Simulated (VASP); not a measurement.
# Ba2HN (P1) in VASP: single point with PBE

Aim: the single point of Ba2HN with PBE.

Everything below comes from runs of VASP 6.6.1. Logs are shortened: lines on timing, memory, paths and dates and some standing lists are left out, and cuts for length are marked.

## 1. The cell of the first run

The typed cell holds 4 atoms: a = 4.076 Å, b = 3.934 Å, c = 6.982 Å, α = 107.93°, β = 89.30°, γ = 121.08°.

## 2. Single point, PBE

Contents of POSCAR:

```
Ba2HN
1.0
    4.0756070000      0.0043850000      0.0272370000
   -2.0340060000      3.3671730000     -0.0680300000
    0.0436820000     -2.3528430000      6.5732290000
N Ba H
1 2 1
Direct
    0.5343630000      0.0302310000      0.5119520000
    0.1923210000      0.4216230000      0.7286160000
    0.7708420000      0.5201340000      0.2880920000
    0.0258810000      0.9776870000      0.9931100000
```

Contents of INCAR.step1:

```
SYSTEM = Ba2HN
PREC = Accurate
ENCUT = 520
EDIFF = 1E-6
ISMEAR = -1
SIGMA = 0.1
LREAL = .FALSE.
LASPH = .TRUE.
NELM = 120
ALGO = Normal
ISIF = 2
LWAVE = .FALSE.
LCHARG = .TRUE.
GGA = PE
NBANDS = 21
GGA_COMPAT = .FALSE.
NEDOS = 2001
LORBIT = 11
```

Contents of KPOINTS.step1:

```
Automatic mesh
0
Gamma
  5 6 3
  0.5 0 0.5
```

Contents of INCAR.step2:

```
SYSTEM = Ba2HN
PREC = Accurate
ENCUT = 520
EDIFF = 1E-6
ISMEAR = -5
SIGMA = 0.1
LREAL = .FALSE.
LASPH = .TRUE.
NELM = 120
ALGO = Normal
ISIF = 2
LWAVE = .FALSE.
LCHARG = .FALSE.
GGA = PE
LORBIT = 11
NBANDS = 21
NEDOS = 1001
ICHARG = 11
GGA_COMPAT = .FALSE.
```

Contents of KPOINTS.step2:

```
regular mesh
0
G
  8 9 5
  0 0 0
```

Potentials or basis: VASP PAW PBE potentials, release 64 (N, Ba_sv, H).

Launch:

```bash
> cat potpaw_PBE.64/N/POTCAR potpaw_PBE.64/Ba_sv/POTCAR potpaw_PBE.64/H/POTCAR > POTCAR
> cp INCAR.step1 INCAR
> cp KPOINTS.step1 KPOINTS
> mpirun -np 1 vasp_std > vasp.out
> cp INCAR.step2 INCAR
> cp KPOINTS.step2 KPOINTS
> mpirun -np 1 vasp_std > vasp.out
```

OUTCAR:

```text
SYSTEM = Ba2HN
   PREC = Accurate
   ENCUT = 520
   EDIFF = 1E-6
   ISMEAR = -5
   LREAL = .FALSE.
   LASPH = .TRUE.
   NELM = 120
   ISIF = 2
   GGA = PE
   LORBIT = 11
   ICHARG = 11

 ion  position               nearest neighbor table
   1  0.534  0.030  0.512-   2 2.50   3 2.64   2 2.71   3 2.73   3 2.81   2 2.95
   2  0.192  0.422  0.729-   1 2.50   1 2.71   4 2.77   4 2.77   1 2.95   3 3.48   3 3.76   3 3.84
                             3 4.24   3 4.34   3 4.40
   3  0.771  0.520  0.288-   1 2.64   1 2.73   1 2.81   2 3.48   2 3.76   2 3.84   2 4.24   2 4.34
                             2 4.40
   4  0.026  0.978  0.993-   2 2.77   2 2.77

  LATTYP: Found a triclinic cell.
 ALAT       =     3.9344202242
 B/A-ratio  =     1.0359087584
 C/A-ratio  =     1.7745360161
 COS(alpha) =     0.0121855957
 COS(beta)  =     0.3079248725
 COS(gamma) =     0.5161602507

  Lattice vectors:

 A1 = (   2.0340060000,  -3.3671730000,   0.0680300000)
 A2 = (   4.0756070000,   0.0043850000,   0.0272370000)
 A3 = (   0.0436820000,  -2.3528430000,   6.5732290000)

Analysis of symmetry for initial positions (statically):
=====================================================================
 Subroutine PRICEL returns:
 Original cell was already a primitive cell.

 Routine SETGRP: Setting up the symmetry group for a
 triclinic supercell.

 Subroutine GETGRP returns: Found  1 space group operations
 (whereof  1 operations were pure point group operations)
 out of a pool of  2 trial point group operations.

The static configuration has the point symmetry C_1 .

Analysis of symmetry for dynamics (positions and initial velocities):
=====================================================================
 Subroutine PRICEL returns:
 Original cell was already a primitive cell.

 Routine SETGRP: Setting up the symmetry group for a
 triclinic supercell.

 Subroutine GETGRP returns: Found  1 space group operations
 (whereof  1 operations were pure point group operations)
 out of a pool of  2 trial point group operations.

The dynamic configuration has the point symmetry C_1 .

 Subroutine INISYM returns: Found  1 space group operations
 (whereof  1 operations are pure point group operations),
 and found     1 'primitive' translations

----------------------------------------------------------------------------------------

                                     Primitive cell

  volume of cell :      89.7388

[... 101 lines left out ...]
   ISYM   =      2    0-nonsym 1-usesym 2-fastsym
   POTIM  = 0.5000    time-step for ionic-motion
   TEBEG  =    0.0;   TEEND  =   0.0 temperature during run
   PSTRESS=    0.0 pullay stress
   NELECT =      26.0000    total number of electrons
   NUPDOWN=      -1.0000    fix difference up-down
   EMIN   =  10.00;   EMAX   =-10.00  energy-range for DOS
   EFERMI =   0.00;   METHOD = LEGACY
   ISMEAR =    -5;   SIGMA  =   0.10  broadening in eV -4-tet -1-fermi 0-gaus
   EFERMI_NEDOS =   21; number of points for ismear=-14 and -15
   IALGO  =     38    algorithm
   IMIX   =      4    mixing-type and parameters
     AMIX     =   0.40;   BMIX     =  1.00
     AMIX_MAG =   1.60;   BMIX_MAG =  1.00
  volume/ion in A,a.u.               =      22.43       151.40
  Fermi-wavevector in a.u.,A,eV,Ry     =   1.083276  2.047095 15.966261  1.173487
  Thomas-Fermi vector in A             =   2.219338
   LORBIT       =     11    0 simple, 1 ext, 2 COOP (PROOUT), +10 PAW based schemes
   GGA     = PE    functional components
   LHFCALC =     F    Hartree Fock is set to
   AEXX    =    0.0000 exact exchange contribution
   IVDW    =     0    specifies the selected vdW correction
   LEPSILON=     F    determine dielectric tensor
   LRPA    =     F    only Hartree local field effects (RPA)
 non-spin polarized calculation
 Fermi weights with tetrahedron method with Bloechl corrections
  energy-cutoff  :      520.00
  volume of cell :       89.74
 maximum number of plane-waves:      2436

 number of electron      26.0000000 magnetization

 Free energy of the ion-electron system (eV)
  ---------------------------------------------------
  ext. energy  EPLUGINS =         0.00000000
  ---------------------------------------------------
  free energy    TOTEN  =       -17.14043546 eV

  energy without entropy =      -17.14043546  energy(sigma->0) =      -17.14043546

 E-fermi :   2.4829     XC(G=0):  -9.0795

 val. band max:        2.4628939445   @ k =   0.5000  -0.0000  -0.0000
 cond. band min:       3.3924643970   @ k =   0.5000  -0.0000   0.4000
 fundamental gap:      0.9295704525
 Fermi energy:         2.4828631420

 k-point     1 :       0.0000    0.0000    0.0000
  band No.  band energies     occupation
      1     -24.6491      2.00000
      2     -24.2924      2.00000
      3     -11.4094      2.00000
      4      -9.4185      2.00000
      5      -9.3842      2.00000
      6      -9.1813      2.00000
[... 565 lines left out ...]
     20       9.7303      0.00000
     21       9.9776      0.00000

 [... further k-points ...]

------------------------ aborting loop because EDIFF is reached ----------------------------------------

  FORCE on cell =-STRESS in cart. coord.  units (eV):
  Direction    XX          YY          ZZ          XY          YZ          ZX
  --------------------------------------------------------------------------------------
  -------------------------------------------------------------------------------------
  Total        2.2383455      2.9596635      3.9966503     -0.0059530      0.9468302      0.3962174
  in kB       39.9629325     52.8411862     71.3553236     -0.1062828     16.9045003      7.0739791
  external PRESSURE =      54.7198141 kB  Pullay stress =       0.0000000 kB

 VOLUME and BASIS-vectors are now :
 -----------------------------------------------------------------------------
  energy-cutoff  :      520.00
  volume of cell :       89.74
      direct lattice vectors                 reciprocal lattice vectors
     4.075607000  0.004385000  0.027237000     0.244856521  0.148954661  0.051690137
    -2.034006000  3.367173000 -0.068030000    -0.001035316  0.298518615  0.106859606
     0.043682000 -2.352843000  6.573229000    -0.001025309  0.002472323  0.153023997

 POSITION                                       TOTAL-FORCE (eV/Angst)
 -----------------------------------------------------------------------------------
      2.13873     -1.10041      3.37768        -0.289406     -0.225426     -0.566230
     -0.04193     -0.29380      4.76592         0.381351      0.393038      0.949357
      2.09628      1.07693      1.87931        -0.035049     -0.238174     -0.615123
     -1.83976      0.95552      6.46213        -0.056896      0.070562      0.231995
 -----------------------------------------------------------------------------------
    total drift:                               -0.000050     -0.000221      0.000265

  FREE ENERGIE OF THE ION-ELECTRON SYSTEM (eV)
  ---------------------------------------------------
  free  energy   TOTEN  =       -17.1404354573 eV

  energy  without entropy=      -17.1404354573  energy(sigma->0) =      -17.14043546

 total charge

# of ion       s       p       d       tot
------------------------------------------
    1        1.265   2.324   0.000   3.589
    2        2.036   5.584   0.465   8.085
    3        2.036   5.580   0.433   8.049
    4        0.511   0.001   0.000   0.512
--------------------------------------------------
tot          5.848  13.490   0.898  20.235
```

OUTCAR.step1:

```text
SYSTEM = Ba2HN
   PREC = Accurate
   ENCUT = 520
   EDIFF = 1E-6
   ISMEAR = -1
   LREAL = .FALSE.
   LASPH = .TRUE.
   NELM = 120
   ISIF = 2
[... 813 lines left out ...]
    total drift:                               -0.000040     -0.000129      0.000087

  FREE ENERGIE OF THE ION-ELECTRON SYSTEM (eV)
  ---------------------------------------------------
  free  energy   TOTEN  =       -17.1408593283 eV

  energy  without entropy=      -17.1395717397  energy(sigma->0) =      -17.14021553

 total charge

# of ion       s       p       d       tot
------------------------------------------
    1        1.265   2.324   0.000   3.589
    2        2.036   5.584   0.465   8.085
    3        2.036   5.580   0.433   8.049
    4        0.511   0.001   0.000   0.512
--------------------------------------------------
tot          5.848  13.489   0.898  20.235
```

OSZICAR.step1:

```text
N       E                     dE             d eps       ncg     rms          rms(c)
DAV:   1     0.158482675547E+03    0.15848E+03   -0.11580E+04  1932   0.108E+03
DAV:   2    -0.120159632033E+02   -0.17050E+03   -0.16390E+03  2867   0.222E+02
DAV:   3    -0.223351229191E+02   -0.10319E+02   -0.10253E+02  2415   0.567E+01
DAV:   4    -0.225896560640E+02   -0.25453E+00   -0.25427E+00  2900   0.766E+00
DAV:   5    -0.225935748413E+02   -0.39188E-02   -0.39184E-02  2468   0.795E-01    0.129E+01
DAV:   6    -0.177454798783E+02    0.48481E+01   -0.40615E+01  2217   0.270E+01    0.918E+00
DAV:   7    -0.172305996376E+02    0.51488E+00   -0.47443E+00  2272   0.916E+00    0.337E+00
DAV:   8    -0.171306215622E+02    0.99978E-01   -0.47681E-01  2337   0.396E+00    0.124E+00
DAV:   9    -0.171370474300E+02   -0.64259E-02   -0.45369E-02  2621   0.125E+00    0.481E-01
DAV:  10    -0.171409296301E+02   -0.38822E-02   -0.16122E-02  2345   0.643E-01    0.166E-01
DAV:  11    -0.171407842240E+02    0.14541E-03   -0.49921E-03  2750   0.338E-01    0.632E-02
DAV:  12    -0.171408302740E+02   -0.46050E-04   -0.35363E-04  2389   0.105E-01    0.139E-02
DAV:  13    -0.171408565441E+02   -0.26270E-04   -0.38049E-05  2408   0.362E-02    0.760E-03
DAV:  14    -0.171408592913E+02   -0.27472E-05   -0.55036E-06  2414   0.121E-02    0.444E-03
DAV:  15    -0.171408593283E+02   -0.37056E-07   -0.22606E-06  2091   0.649E-03
   1 F= -.17140859E+02 E0= -.17140216E+02  d E =-.128759E-02
```

It took 3.7 min on 1 thread of Intel Xeon (Emerald Rapids), shared host; peak memory 0.45 GiB.

Results:

* Valence electrons inside the program's atomic spheres: N 3.59; Ba 8.09, 8.05; H 0.51

Caveat: spin-orbit coupling is left out, which moves the levels of the heavy elements.
